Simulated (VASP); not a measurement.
# ReSb in VASP: notebook

Runs on ReSb. Level: PBE. Tasks: single point.

All numbers are computed with VASP 6.6.1; they aren't measurements. Logs are shortened: lines on timing, memory, paths and dates and some standing lists are left out, and cuts for length are marked.

### Step 1. The cell of the first run

The typed cell holds 2 atoms: a = 3.277 Å, b = 3.277 Å, c = 3.276 Å, α = 90.00°, β = 90.00°, γ = 90.00°.

The cell was generated, and may not be a known phase.

### Step 2. Single point, PBE

Contents of INCAR:

```
SYSTEM = ReSb
PREC = Accurate
ENCUT = 600
EDIFF = 1E-6
ISMEAR = 0
SIGMA = 0.1
LREAL = .FALSE.
LASPH = .TRUE.
NELM = 120
ALGO = Normal
ISIF = 2
LWAVE = .FALSE.
LCHARG = .FALSE.
GGA = PE
NBANDS = 13
GGA_COMPAT = .FALSE.
```

Contents of KPOINTS:

```
regular mesh
0
G
  6 6 6
  0 0 0
```

Contents of POSCAR:

```
ReSb
1.0
    3.2771006562      0.0000000000      0.0000000000
    0.0000000000      3.2771006562      0.0000000000
    0.0000000000      0.0000000000      3.2762671368
Re Sb
1 1
Direct
    0.5000000000      0.5000000000      0.5000000000
    0.0000000000      0.0000000000      0.0000000000
```

Potentials or basis: VASP PAW PBE potentials, release 64 (Re, Sb).

Run with:

```sh
$ cat potpaw_PBE.64/Re/POTCAR potpaw_PBE.64/Sb/POTCAR > POTCAR
$ mpirun -np 1 vasp_std > vasp.out
```

OUTCAR:

```text
SYSTEM = ReSb
   PREC = Accurate
   ENCUT = 600
   EDIFF = 1E-6
   ISMEAR = 0
   LREAL = .FALSE.
   LASPH = .TRUE.
   NELM = 120
   ISIF = 2
   GGA = PE

 ion  position               nearest neighbor table
   1  0.500  0.500  0.500-   2 2.84   2 2.84   2 2.84   2 2.84   2 2.84   2 2.84   2 2.84   2 2.84

   2  0.000  0.000  0.000-   1 2.84   1 2.84   1 2.84   1 2.84   1 2.84   1 2.84   1 2.84   1 2.84

  LATTYP: Found a simple tetragonal cell.
 ALAT       =     3.2771006562
 C/A-ratio  =     0.9997456534

  Lattice vectors:

 A1 = (   3.2771006562,   0.0000000000,   0.0000000000)
 A2 = (   0.0000000000,   3.2771006562,   0.0000000000)
 A3 = (   0.0000000000,   0.0000000000,   3.2762671368)

Analysis of symmetry for initial positions (statically):
=====================================================================
 Subroutine PRICEL returns:
 Original cell was already a primitive cell.

 Routine SETGRP: Setting up the symmetry group for a
 simple tetragonal supercell.

 Subroutine GETGRP returns: Found 16 space group operations
 (whereof 16 operations were pure point group operations)
 out of a pool of 16 trial point group operations.

The static configuration has the point symmetry D_4h.

Analysis of symmetry for dynamics (positions and initial velocities):
=====================================================================
 Subroutine PRICEL returns:
 Original cell was already a primitive cell.

 Routine SETGRP: Setting up the symmetry group for a
 simple tetragonal supercell.

 Subroutine GETGRP returns: Found 16 space group operations
 (whereof 16 operations were pure point group operations)
 out of a pool of 16 trial point group operations.

The dynamic configuration has the point symmetry D_4h.

 Subroutine INISYM returns: Found 16 space group operations
 (whereof 16 operations are pure point group operations),
 and found     1 'primitive' translations

----------------------------------------------------------------------------------------

                                     Primitive cell

  volume of cell :      35.1851

  direct lattice vectors                    reciprocal lattice vectors
     3.277100656  0.000000000  0.000000000     0.305147783  0.000000000  0.000000000
     0.000000000  3.277100656  0.000000000     0.000000000  0.305147783  0.000000000
     0.000000000  0.000000000  3.276267137     0.000000000  0.000000000  0.305225416

  length of vectors
     3.277100656  3.277100656  3.276267137     0.305147783  0.305147783  0.305225416

[... 92 lines left out ...]
   NUPDOWN=      -1.0000    fix difference up-down
   EMIN   =  10.00;   EMAX   =-10.00  energy-range for DOS
   EFERMI =   0.00;   METHOD = LEGACY
   ISMEAR =     0;   SIGMA  =   0.10  broadening in eV -4-tet -1-fermi 0-gaus
   EFERMI_NEDOS =   21; number of points for ismear=-14 and -15
   IALGO  =     38    algorithm
   IMIX   =      4    mixing-type and parameters
     AMIX     =   0.40;   BMIX     =  1.00
     AMIX_MAG =   1.60;   BMIX_MAG =  1.00
  volume/ion in A,a.u.               =      17.59       118.72
  Fermi-wavevector in a.u.,A,eV,Ry     =   1.143797  2.161463 17.800116  1.308272
  Thomas-Fermi vector in A             =   2.280491
   LORBIT       =      0    0 simple, 1 ext, 2 COOP (PROOUT), +10 PAW based schemes
   GGA     = PE    functional components
   LHFCALC =     F    Hartree Fock is set to
   AEXX    =    0.0000 exact exchange contribution
   IVDW    =     0    specifies the selected vdW correction
   LEPSILON=     F    determine dielectric tensor
   LRPA    =     F    only Hartree local field effects (RPA)
 non-spin polarized calculation
 Gauss-broadening in eV      SIGMA  =   0.10
  energy-cutoff  :      600.00
  volume of cell :       35.19
 maximum number of plane-waves:      1208
 NGX is ok and might be reduce to    28
   NGX = 13   NGY = 13   NGZ = 13

 number of electron      12.0000000 magnetization

 Free energy of the ion-electron system (eV)
  ---------------------------------------------------
  ext. energy  EPLUGINS =         0.00000000
  ---------------------------------------------------
  free energy    TOTEN  =       -15.38173111 eV

  energy without entropy =      -15.37755850  energy(sigma->0) =      -15.37964481

 E-fermi :  10.6632     XC(G=0): -12.4570

 val. band max:       10.3079010648   @ k =   0.5000   0.1667   0.0000
 cond. band min:      10.6699855918   @ k =   0.0000   0.0000   0.0000
 fundamental gap:      0.3620845270
 Fermi energy:        10.6631644200

 k-point     1 :       0.0000    0.0000    0.0000
  band No.  band energies     occupation
      1      -3.3035      2.00000
      2       6.9875      2.00000
      3       6.9878      2.00000
      4      10.6700      0.92315
      5      10.6718      0.90317
      6      10.6718      0.90317
      7      11.2433      0.00000
      8      11.2433      0.00000
      9      11.2494      0.00000
     10      15.4616      0.00000
     11      19.9756      0.00000
     12      19.9771      0.00000
     13      24.3022      0.00000
[... 354 lines left out ...]
  band No.  band energies     occupation
      1       0.1547      2.00000
      2       3.9943      2.00000
      3       6.1043      2.00000
      4       7.7631      2.00000
      5       8.8285      2.00000
      6       9.6333      2.00000
      7      12.0192      0.00000
      8      13.1435      0.00000
      9      13.6107      0.00000
     10      15.3109      0.00000
     11      18.7592      0.00000
     12      21.2637      0.00000
     13      22.2325      0.00000

 [... further k-points ...]

------------------------ aborting loop because EDIFF is reached ----------------------------------------

  FORCE on cell =-STRESS in cart. coord.  units (eV):
  Direction    XX          YY          ZZ          XY          YZ          ZX
  --------------------------------------------------------------------------------------
  -------------------------------------------------------------------------------------
  Total       -0.0296303     -0.0296303     -0.0156367      0.0000000      0.0000000     -0.0000000
  in kB       -1.3492348     -1.3492348     -0.7120262      0.0000000      0.0000000     -0.0000000
  external PRESSURE =      -1.1368319 kB  Pullay stress =       0.0000000 kB

 VOLUME and BASIS-vectors are now :
 -----------------------------------------------------------------------------
  energy-cutoff  :      600.00
  volume of cell :       35.19
      direct lattice vectors                 reciprocal lattice vectors
     3.277100656  0.000000000  0.000000000     0.305147783  0.000000000  0.000000000
     0.000000000  3.277100656  0.000000000     0.000000000  0.305147783  0.000000000
     0.000000000  0.000000000  3.276267137     0.000000000  0.000000000  0.305225416

 POSITION                                       TOTAL-FORCE (eV/Angst)
 -----------------------------------------------------------------------------------
      1.63855      1.63855      1.63813         0.000000      0.000000      0.000000
      0.00000      0.00000      0.00000         0.000000      0.000000      0.000000
 -----------------------------------------------------------------------------------
    total drift:                                0.000000      0.000000      0.000000

  FREE ENERGIE OF THE ION-ELECTRON SYSTEM (eV)
  ---------------------------------------------------
  free  energy   TOTEN  =       -15.3817311088 eV

  energy  without entropy=      -15.3775585018  energy(sigma->0) =      -15.37964481
```

OSZICAR:

```text
N       E                     dE             d eps       ncg     rms          rms(c)
DAV:   1     0.328964872884E+02    0.32896E+02   -0.54040E+03  1645   0.102E+03
DAV:   2    -0.146743552109E+02   -0.47571E+02   -0.44718E+02  1737   0.210E+02
DAV:   3    -0.158485809294E+02   -0.11742E+01   -0.11645E+01  1438   0.338E+01
DAV:   4    -0.158548316878E+02   -0.62508E-02   -0.62357E-02  1650   0.211E+00
DAV:   5    -0.158549222599E+02   -0.90572E-04   -0.90569E-04  1366   0.235E-01    0.227E+01
DAV:   6    -0.154637957681E+02    0.39113E+00   -0.14025E+00  1730   0.264E+01    0.728E+00
DAV:   7    -0.153987361608E+02    0.65060E-01   -0.11655E-01  1599   0.354E+00    0.410E+00
DAV:   8    -0.153818479326E+02    0.16888E-01   -0.27188E-02  1685   0.351E+00    0.224E-01
DAV:   9    -0.153817884497E+02    0.59483E-04   -0.50372E-04  1627   0.255E-01    0.949E-02
DAV:  10    -0.153817322693E+02    0.56180E-04   -0.87232E-05  1457   0.641E-02    0.163E-02
DAV:  11    -0.153817333850E+02   -0.11157E-05   -0.41465E-06  1415   0.389E-02    0.684E-03
DAV:  12    -0.153817312899E+02    0.20950E-05   -0.40761E-07   776   0.594E-03    0.885E-04
DAV:  13    -0.153817311088E+02    0.18118E-06   -0.10579E-07   660   0.107E-02
   1 F= -.15381731E+02 E0= -.15379645E+02  d E =-.417261E-02
```

stdout:

```text
POSCAR found type information on POSCAR ReSb
 POSCAR found :  2 types and       2 ions
 scaLAPACK will be used
 LDA part: xc-table for (Slater+PW92), standard interpolation
 POSCAR, INCAR and KPOINTS ok, starting setup
 FFT: planning ... GRIDC
 FFT: planning ... GRID_SOFT
 FFT: planning ... GRID
 WAVECAR not read
 entering main loop
```

It took 24 s on 1 thread of Intel Xeon 8481C, shared host; peak memory 0.17 GiB.

What came out:

```
Free energy            : -15.3817 eV
Pressure               : -0.1 GPa
Band gap on the k mesh : zero (bands 6 and 7 overlap by 2.16 eV)
```

Levels at points of the mesh, in eV from the Fermi level:
| k point | band 2 | band 3 | band 4 | band 5 | band 6 | band 7 | band 8 | band 9 | band 10 | band 11 |
| --- | --- | --- | --- | --- | --- | --- | --- | --- | --- | --- |
| (0.00, 0.00, 0.00) | -3.68 | -3.68 | 0.01 | 0.01 | 0.01 | 0.58 | 0.58 | 0.59 | 4.80 | 9.31 |
| (0.50, 0.00, 0.00) | -8.64 | -3.14 | -2.91 | -2.91 | 0.06 | 1.37 | 5.81 | 7.09 | 7.09 | 7.34 |
| (0.50, 0.50, 0.00) | -5.14 | -5.14 | -3.98 | -1.31 | -1.31 | 1.45 | 1.91 | 2.61 | 3.76 | 9.21 |
| (0.00, 0.00, 0.50) | -8.64 | -3.14 | -2.91 | -2.91 | 0.05 | 1.37 | 5.81 | 7.09 | 7.09 | 7.34 |
| (0.50, 0.00, 0.50) | -5.14 | -5.14 | -3.98 | -1.32 | -1.32 | 1.45 | 1.91 | 2.62 | 3.76 | 9.20 |
| (0.50, 0.50, 0.50) | -6.49 | -6.49 | -6.49 | 1.56 | 1.57 | 1.95 | 1.95 | 1.95 | 4.30 | 5.56 |

Caveat: spin-orbit coupling is left out, which moves the levels of the heavy elements.

### Step 3. Single point, PBE

Contents of INCAR:

```
SYSTEM = ReSb
ALGO     = Normal         ! electronic algorithm
EDIFF    = 1E-6           ! SCF threshold, eV
ENCUT    = 600            ! plane-wave cutoff, eV
GGA      = PE             ! functional
GGA_COMPAT= .FALSE.      
ISIF     = 2              ! what is computed and relaxed
ISMEAR   = 0              ! smearing method
LASPH    = .TRUE.         ! aspherical terms in the spheres
LCHARG   = .FALSE.        ! write CHGCAR
LREAL    = .FALSE.        ! projectors in reciprocal space
LWAVE    = .FALSE.        ! write WAVECAR
NBANDS   = 13             ! bands
NELM     = 120            ! most SCF steps
PREC     = Accurate       ! precision mode
SIGMA    = 0.1            ! smearing width, eV
```

Contents of KPOINTS:

```
k-points
0
G
  16 16 16
  0 0 0
```

Contents of POSCAR:

```
ReSb
1.0
    3.2782895010      0.0000000000      0.0000000000
    0.0000000000      3.2782895010      0.0000000000
    0.0000000000      0.0000000000      3.2782895010
Re Sb
1 1
Direct
    0.5000000000      0.5000000000      0.5000000000
    0.0000000000      0.0000000000      0.0000000000
```

Potentials or basis: VASP PAW PBE potentials, release 64 (Re, Sb).

Run with:

```sh
$ cat potpaw_PBE.64/Re/POTCAR potpaw_PBE.64/Sb/POTCAR > POTCAR
$ mpirun -np 1 vasp_std > vasp.out
```

Wall time 96 s (1 thread of Intel Xeon 8481C, shared host); peak memory 0.25 GiB.

It converged, with:

* Free energy: -15.3419 eV
* Pressure: -0.1 GPa
* Band gap on the k mesh: zero (bands 6 and 7 overlap by 2.10 eV)

Levels at points of the mesh, in eV from the Fermi level:
| k point | band 2 | band 3 | band 4 | band 5 | band 6 | band 7 | band 8 | band 9 | band 10 | band 11 |
| --- | --- | --- | --- | --- | --- | --- | --- | --- | --- | --- |
| (0.00, 0.00, 0.00) | -3.57 | -3.57 | 0.11 | 0.11 | 0.11 | 0.69 | 0.69 | 0.69 | 4.89 | 9.41 |
| (0.50, 0.00, 0.00) | -8.52 | -3.03 | -2.80 | -2.80 | 0.15 | 1.46 | 5.92 | 7.18 | 7.18 | 7.43 |
| (0.50, 0.50, 0.00) | -5.02 | -5.02 | -3.87 | -1.21 | -1.21 | 1.54 | 2.00 | 2.71 | 3.86 | 9.30 |
| (0.50, 0.50, 0.50) | -6.38 | -6.38 | -6.38 | 1.66 | 1.66 | 2.05 | 2.05 | 2.05 | 4.39 | 5.65 |

Caveat: spin-orbit coupling is left out, which moves the levels of the heavy elements.

The gap in the log of VASP goes by the Fermi energy; the results here count the filled bands.